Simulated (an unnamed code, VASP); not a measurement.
C in VASP and in the unnamed code

INCAR

```
PREC = Accurate ; ENCUT = 600
EDIFF = 1E-6 ; ISMEAR = 0
SIGMA = 0.1 ; LREAL = False
LASPH = True ; NELM = 60
ALGO = Normal ; ISIF = 3
LWAVE = False ; LCHARG = False
GGA = PE ; IBRION = 2
NSW = 80 ; EDIFFG = -0.01
```

Contents of KPOINTS:

```
regular mesh
0
Gamma
  1 1 1
```

File POSCAR:

```
C
1.0
    1.2280479700     -2.1270618200      0.0000000000
    1.2280479700      2.1270618200      0.0000000000
    0.0000000000      0.0000000000      7.1732677600
C
4
Direct
    0.0833794600      0.9166205400      0.7531376000
    0.5833794600      0.4166205400      0.2468624000
    0.9166205400      0.0833794600      0.2468624000
    0.4166205400      0.5833794600      0.7531376000
```

Input for the unnamed code:

```yaml
crystal:
  lattice:
    - [1.22804797, -2.12706182, 0.0]
    - [1.22804797, 2.12706182, 0.0]
    - [0.0, 0.0, 7.17326776]
  atoms:
    - { symbol: C, position: [0.08337946, 0.91662054, 0.7531376] }
    - { symbol: C, position: [0.58337946, 0.41662054, 0.2468624] }
    - { symbol: C, position: [0.91662054, 0.08337946, 0.2468624] }
    - { symbol: C, position: [0.41662054, 0.58337946, 0.7531376] }
basis:
  ecutwfc: 420
kpoints:
  mp_grid: { grid: [1, 1, 1] }
hamiltonian:
  xc: pbe
scf:
  occupations: { method: gaussian, width: 0.1 }
output:
  forces: true
  stress: true
  eigenvalues: true
relax:
  adjacent_minimum: "off"
  f_tol: 0.01
  max_steps: 60
  cell: { stress_tol: 0.05 }
```

Alike in both runs: task relaxation of cell and atoms; functional PBE; k mesh 1 × 1 × 1; occupations gaussian, width 0.1 eV; no spin polarisation.

|  | VASP | unnamed code |
| --- | --- | --- |
| version | VASP 6.6.1 | unnamed code |
| potentials or method | VASP PAW PBE potentials, release 64 (C), cutoff 600 eV | scalar-relativistic, plane waves, PAW |
| valence electrons in the cell | 16 | 16 |

```tsv
	VASP	unnamed code	unnamed code less VASP
gap on the k mesh at the Fermi level, each at its own relaxed structure (eV)	5.59	5.46	-0.134
relaxed volume (Å³/atom)	12.34	14.30	+1.954
relaxed cell length with the largest relative difference (Å)	8.908	10.325	+1.4168
```

One of these differences is far larger than is usual between the two programs; its cause wasn't traced.

The k mesh is coarse, so the values compare programs but aren't converged. Noted on VASP's run: the volume moved by over 15 %.

Run times:

- unnamed code: 7.2 s of wall time on 1 thread of an Arm Neoverse V1, started by `dft run input.yaml --threads 1 --pin off --max-ram 2560MiB --backend cpu --events-out ev --progress --plain --runs-dir out`.

Each run was timed once on a shared host, so it is rough. The unnamed code's time covers its whole relaxation, of 32 steps. The unnamed code was a development build.
